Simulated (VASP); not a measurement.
Set up this calculation in VASP 6.6.1, as the native input.

| Property | Result |
| --- | --- |
| Task | single point |
| Functional | PBE |
| Potentials or basis | VASP PAW PBE potentials, release 64 (Al, Ru_pv) |
| Cutoff | 500 eV |
| k mesh | 4 × 4 × 4 |
| Occupations | gaussian, width 0.2 eV |
| Spin | no spin polarisation |
| Dipole correction | no |
| Further INCAR settings | ALGO = Normal; EDIFF = 1e-06; NBANDS = 36 |

The structure of Al4Ru3 lies in POSCAR:

```
Al4Ru3
1.0
    5.1554755160      0.0000000000      0.0000000000
   -2.5777377580      4.4647727654      0.0000000000
    0.0000000000      0.0000000000      4.6850625016
Al Ru
4 3
Direct
    0.0000000000      0.0000000000      0.7510270515
    0.0000000000      0.0000000000      0.2489729485
    0.6666666667      0.3333333333      0.5000000000
    0.3333333333      0.6666666667      0.5000000000
    0.5000000000      0.0000000000      0.0000000000
    0.5000000000      0.5000000000      0.0000000000
    0.0000000000      0.5000000000      0.0000000000
```

The input as run:

INCAR

```
ALGO = Normal ; EDIFF = 1E-6
ENCUT = 500 ; GGA = PE
GGA_COMPAT = F ; ISIF = 2
ISMEAR = 0 ; LASPH = T
LCHARG = F ; LREAL = F
LWAVE = F ; NBANDS = 36
NELM = 120 ; PREC = Accurate
SIGMA = 0.2
```

KPOINTS

```
k-points
0
Gamma
  4 4 4
```

Potentials or basis: VASP PAW PBE potentials, release 64 (Al, Ru_pv).

Launch:

```console
$ cat potpaw_PBE.64/Al/POTCAR potpaw_PBE.64/Ru_pv/POTCAR > POTCAR
$ mpirun -np 1 vasp_std > vasp.out
```

It gave:

The pressure is 0.0 GPa and the largest force is 0.004 eV/Å. The band gap on the k mesh is zero (bands 27 and 28 overlap by 0.44 eV).

It took 28 s on 1 thread of Intel Xeon 8481C, with other jobs on the host, peak memory 0.24 GiB.
